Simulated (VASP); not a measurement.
# Mg2Sn (Fm-3m) in VASP: elastic constants with LDA

Aim: the elastic constants of Mg2Sn with LDA.

Everything below comes from runs of VASP 6.6.1. Logs are shortened: lines on timing, memory, paths and dates and some standing lists are left out, and cuts for length are marked.

## (1) The cell of the first run

It takes space group Fm-3m (No. 225, cubic). The conventional cell has a = 5.978 Å, b = 5.978 Å, c = 5.978 Å, α = 90.00°, β = 90.00°, γ = 90.00°. Mg (site symmetry -43m) has 4 Sn at 2.59 Å and 6 Mg at 2.99 Å within 3.4 Å. Within 3.4 Å of Sn (site symmetry m-3m) lie 8 Mg at 2.59 Å.

## (2) Elastic constants, LDA

Input file INCAR:

```
PREC     = Accurate       # precision mode
ENCUT    = 600            # plane-wave cutoff, eV
EDIFF    = 1E-8           # SCF threshold, eV
ISMEAR   = -1             # smearing method
SIGMA    = 0.08           # smearing width, eV
LREAL    = F              # projectors in reciprocal space
LASPH    = T              # aspherical terms in the spheres
NELM     = 120            # most SCF steps
ALGO     = Normal         # electronic algorithm
ISIF     = 3              # what is computed and relaxed
LWAVE    = F              # write WAVECAR
LCHARG   = T              # write CHGCAR
NBANDS   = 16             # bands
IBRION   = 6              # ionic algorithm
NFREE    = 2            
POTIM    = 0.015          # step
NSW      = 1              # ionic steps
GGA_COMPAT= F
```

Input file KPOINTS:

```
Automatic mesh
0
Gamma
  10 10 10
```

Input file POSCAR:

```
Mg2Sn
1.0
    0.0000000000      2.9890228246      2.9890228246
    2.9890228246      0.0000000000      2.9890228246
    2.9890228246      2.9890228246      0.0000000000
Mg Sn
2 1
Direct
    0.2500000000      0.2500000000      0.2500000000
    0.7500000000      0.7500000000      0.7500000000
    0.0000000000      0.0000000000      0.0000000000
```

Potentials or basis: VASP PAW LDA potentials, release 64 (Mg, Sn_d).

The run is started by

```console
> cat potpaw_LDA.64/Mg/POTCAR potpaw_LDA.64/Sn_d/POTCAR > POTCAR
> mpirun -np 1 vasp_std > vasp.out
```

OUTCAR:

```text
PREC = Accurate
   ENCUT = 600
   EDIFF = 1E-8
   ISMEAR = -1
   LREAL = F
   LASPH = T
   NELM = 120
   ISIF = 3
   IBRION = 6
   NFREE = 2
   POTIM = 0.015
   NSW = 1

 ion  position               nearest neighbor table
   1  0.250  0.250  0.250-   3 2.59   3 2.59   3 2.59   3 2.59   2 2.99   2 2.99   2 2.99   2 2.99
                             2 2.99   2 2.99
   2  0.750  0.750  0.750-   3 2.59   3 2.59   3 2.59   3 2.59   1 2.99   1 2.99   1 2.99   1 2.99
                             1 2.99   1 2.99
   3  0.000  0.000  0.000-   2 2.59   2 2.59   2 2.59   1 2.59   2 2.59   1 2.59   1 2.59   1 2.59

  LATTYP: Found a face centered cubic cell.
 ALAT       =     5.9780456492

  Lattice vectors:

 A1 = (   0.0000000000,   2.9890228246,   2.9890228246)
 A2 = (   2.9890228246,   0.0000000000,   2.9890228246)
 A3 = (   2.9890228246,   2.9890228246,   0.0000000000)

Analysis of symmetry for initial positions (statically):
=====================================================================
 Subroutine PRICEL returns:
 Original cell was already a primitive cell.

 Routine SETGRP: Setting up the symmetry group for a
 face centered cubic supercell.

 Subroutine GETGRP returns: Found 48 space group operations
 (whereof 48 operations were pure point group operations)
 out of a pool of 48 trial point group operations.

The static configuration has the point symmetry O_h .

Analysis of symmetry for dynamics (positions and initial velocities):
=====================================================================
 Subroutine PRICEL returns:
 Original cell was already a primitive cell.

 Routine SETGRP: Setting up the symmetry group for a
 face centered cubic supercell.

 Subroutine GETGRP returns: Found 48 space group operations
 (whereof 48 operations were pure point group operations)
 out of a pool of 48 trial point group operations.

The dynamic configuration has the point symmetry O_h .

[... 796 lines left out ...]
      5     -14.0081      2.00000
      6      -2.0890      2.00000
[... 8 lines left out ...]
     15      16.5473      0.00000
     16      17.5739      0.00000

 [... further k-points ...]

------------------------ aborting loop because EDIFF is reached ----------------------------------------

  FORCE on cell =-STRESS in cart. coord.  units (eV):
  Direction    XX          YY          ZZ          XY          YZ          ZX
  --------------------------------------------------------------------------------------
  -------------------------------------------------------------------------------------
  Total        9.9216163      9.9277327      9.9277327      0.0000000      0.0000000     -0.0000000
  in kB      297.6290503    297.8125321    297.8125321      0.0000000      0.0000000     -0.0000000
  external PRESSURE =     297.7513715 kB  Pullay stress =       0.0000000 kB
[... 18 lines left out ...]
  FREE ENERGIE OF THE ION-ELECTRON SYSTEM (eV)
  ---------------------------------------------------
  free  energy   TOTEN  =        -7.5182070496 eV

  energy  without entropy=       -7.5114906900  energy(sigma->0) =       -7.51484887

 INTERNAL STRAIN TENSORS FROM STRAINED CELLS
 ============================================

 INTERNAL STRAIN TENSOR FOR ION    1 for displacements in x,y,z  (eV/Angst):
          X           Y           Z          XY          YZ          ZX
  --------------------------------------------------------------------------------
  x     0.00000    -0.00000    -0.00000     0.00000   -10.55950     0.00000
  y    -0.00000    -0.00000    -0.00000     0.00000    -0.00000   -10.55953
  z    -0.00000     0.00000    -0.00000   -10.55941    -0.00000    -0.00000

 INTERNAL STRAIN TENSORS FROM DISPLACED ATOMS
 ============================================

 INTERNAL STRAIN TENSOR FOR ION    1 for displacements in x,y,z  (eV/Angst):
          X           Y           Z          XY          YZ          ZX
  --------------------------------------------------------------------------------
  x     0.00000    -0.00000    -0.00000     0.00000   -10.55640     0.00000
  y     0.00000     0.00000     0.00000     0.00000     0.00000   -10.55640
  z    -0.00000    -0.00000     0.00000   -10.55640     0.00000     0.00000

 INTERNAL STRAIN TENSOR FOR ION    3 for displacements in x,y,z  (eV/Angst):
          X           Y           Z          XY          YZ          ZX
  --------------------------------------------------------------------------------
  x     0.00000     0.00000     0.00000     0.00000     0.00000     0.00000
  y     0.00000     0.00000     0.00000     0.00000     0.00000     0.00000
  z     0.00000     0.00000     0.00000     0.00000     0.00000     0.00000

 Eigenvectors and eigenvalues of the dynamical matrix
 ----------------------------------------------------

   1 f  =   10.386069 THz    65.257595 2PiTHz  346.441964 cm-1    42.953310 meV
             X         Y         Z           dx          dy          dz
      1.494511  1.494511  1.494511     0.706007    0.039418   -0.000000
      4.483534  4.483534  4.483534    -0.706007   -0.039418    0.000000
      0.000000  0.000000  0.000000     0.000000    0.000000    0.000000
[... 43 lines left out ...]
   9 f/i=    0.001599 THz     0.010048 2PiTHz    0.053342 cm-1     0.006614 meV
             X         Y         Z           dx          dy          dz
      1.494511  1.494511  1.494511     0.378889    0.025033   -0.031662
      4.483534  4.483534  4.483534     0.378889    0.025033   -0.031662
      0.000000  0.000000  0.000000     0.837655    0.055344   -0.069999

--------------------------------------------------------------------------------------------------------

 ELASTIC MODULI CONTR FROM IONIC RELAXATION (kBar)
 Direction    XX          YY          ZZ          XY          YZ          ZX
 --------------------------------------------------------------------------------
 XX          -0.0000     -0.0000     -0.0000     -0.0000      0.0000      0.0000
 YY          -0.0000     -0.0000     -0.0000     -0.0000     -0.0000      0.0000
 ZZ          -0.0000     -0.0000     -0.0000      0.0000     -0.0000      0.0000
 XY          -0.0000     -0.0000      0.0000   -623.2436      0.0000      0.0000
 YZ           0.0000     -0.0000     -0.0000      0.0000   -623.2436      0.0000
 ZX           0.0000      0.0000      0.0000      0.0000      0.0000   -623.2436
 --------------------------------------------------------------------------------

 TOTAL ELASTIC MODULI (kBar)
 Direction    XX          YY          ZZ          XY          YZ          ZX
 --------------------------------------------------------------------------------
 XX        1713.2795   1015.9005   1015.9005     -0.0000     -0.0000      0.0000
 YY        1015.9005   1713.2795   1015.9005     -0.0000     -0.0000     -0.0000
 ZZ        1015.9005   1015.9005   1713.2795      0.0000     -0.0000     -0.0000
 XY          -0.0000     -0.0000      0.0000    475.0722      0.0000      0.0000
 YZ          -0.0000     -0.0000     -0.0000      0.0000    475.0722      0.0000
 ZX           0.0000     -0.0000     -0.0000      0.0000      0.0000    475.0722
 --------------------------------------------------------------------------------
```

OSZICAR:

```text
N       E                     dE             d eps       ncg     rms          rms(c)
DAV:   1     0.107772409583E+03    0.10777E+03   -0.92666E+03  1512   0.148E+03
DAV:   2     0.654112004780E+00   -0.10712E+03   -0.10346E+03  1608   0.354E+02
DAV:   3    -0.773263957839E+01   -0.83868E+01   -0.83529E+01  1984   0.791E+01
DAV:   4    -0.793008502161E+01   -0.19745E+00   -0.19742E+00  1768   0.131E+01
[... 193 lines left out ...]
DAV:   3    -0.751827883032E+01    0.23904E-03   -0.69659E-04  4528   0.240E-01    0.585E-02
DAV:   4    -0.751820752788E+01    0.71302E-04   -0.12419E-04  4224   0.845E-02    0.964E-03
DAV:   5    -0.751820709672E+01    0.43116E-06   -0.10304E-05  4112   0.281E-02    0.456E-03
DAV:   6    -0.751820705471E+01    0.42014E-07   -0.13723E-06  5136   0.982E-03    0.276E-03
DAV:   7    -0.751820704960E+01    0.51091E-08   -0.26502E-08  3792   0.173E-03
  17 F= -.75182070E+01 E0= -.75148489E+01  d E =-.671636E-02
```

stdout:

```text
POSCAR found type information on POSCAR MgSn
 POSCAR found :  2 types and       3 ions
 scaLAPACK will be used
 LDA part: xc-table for (Slater(with rela. corr.)+CA(PZ))
 , standard interpolation
 POSCAR, INCAR and KPOINTS ok, starting setup
 FFT: planning ... GRIDC
 FFT: planning ... GRID_SOFT
 FFT: planning ... GRID
 WAVECAR not read
 entering main loop
 Found     2 degrees of freedom:
 Adding 6 more for cell shape distortion
 Finite differences POTIM= 0.01500 DOF=   8
 bond charge predicted
 Finite differences progress:
 bond charge predicted
 Finite differences progress:
 bond charge predicted
 Finite differences progress:
 bond charge predicted
 Finite differences progress:
 bond charge predicted
 Finite differences progress:
 bond charge predicted
 Finite differences progress:
 bond charge predicted
 Finite differences progress:
 bond charge predicted
 Finite differences progress:
 bond charge predicted
 Finite differences progress:
 bond charge predicted
 Finite differences progress:
 bond charge predicted
 Finite differences progress:
 bond charge predicted
 Finite differences progress:
 bond charge predicted
 Finite differences progress:
 bond charge predicted
 Finite differences progress:
 bond charge predicted
 Finite differences progress:
 bond charge predicted
 Finite differences progress:
```

Wall time 69 min (1 thread of Oxide Virtual Turin-like, shared host); peak memory 0.55 GiB.

Results:

| Item | Value |
| --- | --- |
| Elastic constants C11, C12, C44 | 201, 131, 48 GPa |
| Voigt bulk modulus | 155 GPa |
| Highest phonon frequency at Γ | 346 cm⁻¹ |

Phonon frequencies in cm⁻¹ (negative: imaginary):
| q point | frequencies |
| --- | --- |
| (0.000, 0.000, 0.000) | 0 0 0 324 324 324 346 346 346 |

Elastic tensor in Voigt notation (GPa, in the Cartesian axes of the cell as first typed):
```
201 131 131   0   0   0
131 201 131   0   0   0
131 131 201   0   0   0
  0   0   0  48   0   0
  0   0   0   0  48   0
  0   0   0   0   0  48
```

Clamped-ion elastic tensor (GPa):
```
201 131 131   0   0   0
131 201 131   0   0   0
131 131 201   0   0   0
  0   0   0 110   0   0
  0   0   0   0 110   0
  0   0   0   0   0 110
```

Note on the elastic constants: the cell is under a pressure of 29.8 GPa, the mean of the first three numbers on the first "in kB" line of OUTCAR. That line isn't among those quoted here. With IBRION = 6, VASP's tables follow a convention in which the nine constants of the upper-left block (C11, C12, …, C33) lack the cell's pressure, while stability, moduli and sound speeds follow from the slopes of stress against strain, which include it. So 29.8 GPa was added to those nine, and the others, such as C44, are unchanged. That makes C11 201 GPa in place of 171, and the Voigt bulk modulus 155 GPa in place of 125. The table in the OUTCAR excerpt is as VASP printed it.

Caveat: the cell is under stress, which shifts elastic constants; spin-orbit coupling is left out, which moves the levels of the heavy elements.
